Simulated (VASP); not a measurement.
# TiO (P-6m2) in VASP: a series of runs, part 2 of 2

VASP 6.6.1. The steps go on from the part before.

## Step 4: Single point, PBEsol

INCAR reads:

```
ALGO = Normal
EDIFF = 1E-6
ENCUT = 520
GGA = PS
ISIF = 2
ISMEAR = 1
LASPH = True
LCHARG = False
LREAL = False
LWAVE = False
NBANDS = 16
NELM = 60
PREC = Accurate
SIGMA = 0.01
```

KPOINTS reads:

```
k-points
0
Gamma
  18 18 14
```

POSCAR reads:

```
TiO
1.0
    3.0309987015      0.0000000000      0.0000000000
   -1.5154993507      2.6249218743      0.0000000000
    0.0000000000      0.0000000000      3.2377000000
Ti O
1 1
Direct
    0.6666666667      0.3333333333      0.0000000000
    0.0000000000      0.0000000000      0.5000000000
```

Potentials or basis: VASP PAW PBE potentials, release 64 (Ti_sv, O).

Run with:

```
cat potpaw_PBE.64/Ti_sv/POTCAR potpaw_PBE.64/O/POTCAR > POTCAR
mpirun -np 1 vasp_std > vasp.out
```

OUTCAR:

```text
EDIFF = 1E-6
   ENCUT = 520
   GGA = PS
   ISIF = 2
   ISMEAR = 1
   LASPH = True
   LREAL = False
   NELM = 60
   PREC = Accurate

 ion  position               nearest neighbor table
   1  0.667  0.333  0.000-   2 2.38   2 2.38   2 2.38   2 2.38   2 2.38   2 2.38
   2  0.000  0.000  0.500-   1 2.38   1 2.38   1 2.38   1 2.38   1 2.38   1 2.38

  LATTYP: Found a hexagonal cell.
 ALAT       =     3.0309987015
 C/A-ratio  =     1.0681957727

  Lattice vectors:

 A1 = (   3.0309987015,   0.0000000000,   0.0000000000)
 A2 = (  -1.5154993507,   2.6249218743,   0.0000000000)
 A3 = (   0.0000000000,   0.0000000000,   3.2377000000)

Analysis of symmetry for initial positions (statically):
=====================================================================
 Subroutine PRICEL returns:
 Original cell was already a primitive cell.

 Routine SETGRP: Setting up the symmetry group for a
 hexagonal supercell.

 Subroutine GETGRP returns: Found 12 space group operations
 (whereof 12 operations were pure point group operations)
 out of a pool of 24 trial point group operations.

The static configuration has the point symmetry D_3h.

Analysis of symmetry for dynamics (positions and initial velocities):
=====================================================================
 Subroutine PRICEL returns:
 Original cell was already a primitive cell.

 Routine SETGRP: Setting up the symmetry group for a
 hexagonal supercell.

 Subroutine GETGRP returns: Found 12 space group operations
 (whereof 12 operations were pure point group operations)
 out of a pool of 24 trial point group operations.

The dynamic configuration has the point symmetry D_3h.

 Subroutine INISYM returns: Found 12 space group operations
 (whereof 12 operations are pure point group operations),
 and found     1 'primitive' translations

----------------------------------------------------------------------------------------

[... 111 lines left out ...]
     AMIX     =   0.40;   BMIX     =  1.00
     AMIX_MAG =   1.60;   BMIX_MAG =  1.00
  volume/ion in A,a.u.               =      12.88        86.92
  Fermi-wavevector in a.u.,A,eV,Ry     =   1.452734  2.745269 28.714224  2.110436
  Thomas-Fermi vector in A             =   2.570082
   LORBIT       =      0    0 simple, 1 ext, 2 COOP (PROOUT), +10 PAW based schemes
   GGA     = PS    functional components
   LHFCALC =     F    Hartree Fock is set to
   AEXX    =    0.0000 exact exchange contribution
   IVDW    =     0    specifies the selected vdW correction
   LEPSILON=     F    determine dielectric tensor
   LRPA    =     F    only Hartree local field effects (RPA)
 non-spin polarized calculation
 Methfessel and Paxton  Order N= 1 SIGMA  =   0.01
  energy-cutoff  :      520.00
  volume of cell :       25.76
 maximum number of plane-waves:       721
 NGX is ok and might be reduce to    24
   NGX = 11   NGY = 11   NGZ = 13

 number of electron      18.0000004 magnetization

 Free energy of the ion-electron system (eV)
  ---------------------------------------------------
  ext. energy  EPLUGINS =         0.00000000
  ---------------------------------------------------
  free energy    TOTEN  =       -17.55228702 eV

  energy without entropy =      -17.55228769  energy(sigma->0) =      -17.55228724

 E-fermi :   7.5122     XC(G=0): -11.5492

 val. band max:        7.4997416414   @ k =   0.0000   0.0000   0.5000
 cond. band min:       7.5216307239   @ k =   0.0000   0.0000   0.5000
 fundamental gap:      0.0218890825
 Fermi energy:         7.5122436102

 k-point     1 :       0.0000    0.0000    0.0000
  band No.  band energies     occupation
      1     -50.3508      2.00000
      2     -26.7513      2.00000
      3     -26.4174      2.00000
      4     -26.4174      2.00000
      5     -12.1332      2.00000
      6       2.9818      2.00000
[... 433 lines left out ...]
      3     -26.7015      2.00000
      4     -26.5227      2.00000
      5     -11.3719      2.00000
      6       0.8346      2.00000
[... 8 lines left out ...]
     15      16.2826      0.00000
     16      19.8651      0.00000

 [... further k-points ...]

------------------------ aborting loop because EDIFF is reached ----------------------------------------

  FORCE on cell =-STRESS in cart. coord.  units (eV):
  Direction    XX          YY          ZZ          XY          YZ          ZX
  --------------------------------------------------------------------------------------
  -------------------------------------------------------------------------------------
  Total       -5.4032355     -5.4032355     -8.6208304     -0.0000000      0.0000000      0.0000000
  in kB     -336.0669004   -336.0669004   -536.1927600     -0.0000000      0.0000000      0.0000000
  external PRESSURE =    -402.7755203 kB  Pullay stress =       0.0000000 kB

 VOLUME and BASIS-vectors are now :
 -----------------------------------------------------------------------------
  energy-cutoff  :      520.00
  volume of cell :       25.76
      direct lattice vectors                 reciprocal lattice vectors
     3.030998702  0.000000000  0.000000000     0.329924259  0.190481860  0.000000000
    -1.515499351  2.624921874  0.000000000     0.000000000  0.380963719  0.000000000
     0.000000000  0.000000000  3.237700000     0.000000000  0.000000000  0.308861229

 POSITION                                       TOTAL-FORCE (eV/Angst)
 -----------------------------------------------------------------------------------
      1.51550      0.87497      0.00000         0.000000      0.000000      0.000000
      0.00000      0.00000      1.61885        -0.000000     -0.000000      0.000000
 -----------------------------------------------------------------------------------
    total drift:                               -0.000000      0.000000      0.000000

  FREE ENERGIE OF THE ION-ELECTRON SYSTEM (eV)
  ---------------------------------------------------
  free  energy   TOTEN  =       -17.5522870197 eV

  energy  without entropy=      -17.5522876935  energy(sigma->0) =      -17.55228724
```

OSZICAR:

```text
N       E                     dE             d eps       ncg     rms          rms(c)
DAV:   1     0.165681406645E+03    0.16568E+03   -0.97426E+03  9472   0.135E+03
DAV:   2    -0.614203504397E+01   -0.17182E+03   -0.16406E+03 10416   0.367E+02
DAV:   3    -0.208134902972E+02   -0.14671E+02   -0.14591E+02 17344   0.989E+01
DAV:   4    -0.210954845795E+02   -0.28199E+00   -0.28190E+00 10352   0.125E+01
DAV:   5    -0.211005812630E+02   -0.50967E-02   -0.50965E-02 12456   0.145E+00    0.119E+01
DAV:   6    -0.181220479135E+02    0.29785E+01   -0.16060E+01 13280   0.412E+01    0.671E+00
DAV:   7    -0.176230154628E+02    0.49903E+00   -0.17903E+00 12968   0.154E+01    0.230E+00
DAV:   8    -0.175661367697E+02    0.56879E-01   -0.45717E-01 11840   0.690E+00    0.102E+00
DAV:   9    -0.175552407436E+02    0.10896E-01   -0.10914E-01 10568   0.402E+00    0.502E-01
DAV:  10    -0.175525883317E+02    0.26524E-02   -0.13116E-02 14992   0.125E+00    0.131E-01
DAV:  11    -0.175522986639E+02    0.28967E-03   -0.11331E-03 11048   0.380E-01    0.450E-02
DAV:  12    -0.175522900262E+02    0.86376E-05   -0.57945E-05 11072   0.763E-02    0.184E-02
DAV:  13    -0.175522865965E+02    0.34297E-05   -0.12584E-05 12192   0.243E-02    0.548E-03
DAV:  14    -0.175522870197E+02   -0.42318E-06   -0.91028E-07  7576   0.111E-02
   1 F= -.17552287E+02 E0= -.17552287E+02  d E =0.673779E-06
```

It took 50 s on 1 thread of Intel Xeon 6975P-C (Granite Rapids), shared host; peak memory 0.23 GiB.

What came out:

```
Free energy            : -17.5523 eV
Pressure               : -40.3 GPa
Band gap on the k mesh : 0.02 eV
```

Stress tensor (GPa, compression positive):
```
-33.61   0.00   0.00
  0.00 -33.61   0.00
  0.00   0.00 -53.62
```

Caveat: the cell stands under tension; the PAW data sets were made with another functional, which shifts forces and pressure a little. A k mesh can miss the band edges.

## Step 5: Single point, PBEsol

INCAR reads:

```
SYSTEM = TiO
PREC = Accurate ; ENCUT = 520
EDIFF = 1E-6 ; ISMEAR = 1
SIGMA = 0.1 ; LREAL = .False.
LASPH = .True. ; NELM = 60
ALGO = Normal ; ISIF = 2
LWAVE = .False. ; LCHARG = .False.
GGA = PS ; NBANDS = 16
```

KPOINTS reads:

```
Automatic mesh
0
Gamma
  18 18 14
  0 0 0
```

POSCAR is that of step 4.

Run with:

```
cat potpaw_PBE.64/Ti_sv/POTCAR potpaw_PBE.64/O/POTCAR > POTCAR
mpirun -np 1 vasp_std > vasp.out
```

It took 46 s on 1 thread of Intel Xeon 6975P-C (Granite Rapids), shared host; peak memory 0.23 GiB.

It converged, with:

- Free energy: -17.5522 eV
- Pressure: -40.3 GPa
- Band gap on the k mesh: 0.02 eV

Stress tensor (GPa, compression positive):
```
-33.60   0.00   0.00
  0.00 -33.60   0.00
  0.00   0.00 -53.63
```

Levels at points of the mesh, in eV from the valence-band top:
```tsv
k point	band 7	band 8	band 9	band 10	band 11	band 12
(0.00, 0.00, 0.00)	-3.89	-3.89	-2.43	0.47	0.94	0.94
(0.50, 0.00, 0.00)	-5.08	-3.91	-1.70	1.03	1.41	1.76
(0.00, 0.00, 0.50)	-3.66	-3.66	0.00	0.02	0.02	1.47
(0.50, 0.00, 0.50)	-6.07	-4.62	-0.86	0.87	1.81	2.08
```

Caveat: the cell stands under tension; the PAW data sets were made with another functional, which shifts forces and pressure a little.

## Step 6: Overview

```tsv
smearing	gap on the mesh (eV)	pressure (GPa)
gaussian 0.5 eV	-	-39.7
fermi-dirac 0.1 eV	-	-40.2
methfessel-paxton 0.01 eV	0.02	-40.3
methfessel-paxton 0.1 eV	0.02	-40.3
```

Alike in all rows: task single point; level PBEsol; potentials or basis VASP PAW PBE potentials, release 64 (Ti_sv, O); no spin polarisation; cell as given; k mesh 18 × 18 × 14; cutoff (eV) 520.

Caveats: the cell stands under tension; the PAW data sets were made with another functional, which shifts forces and pressure a little; semilocal functionals often make such compounds metallic where correlation or magnetic order opens a gap, which also shifts bond lengths (at least some runs); so wide a smearing shifts energies and pressures (at least some runs).

Total energies depend on the potentials used, so only differences within one code and one set of settings carry meaning.
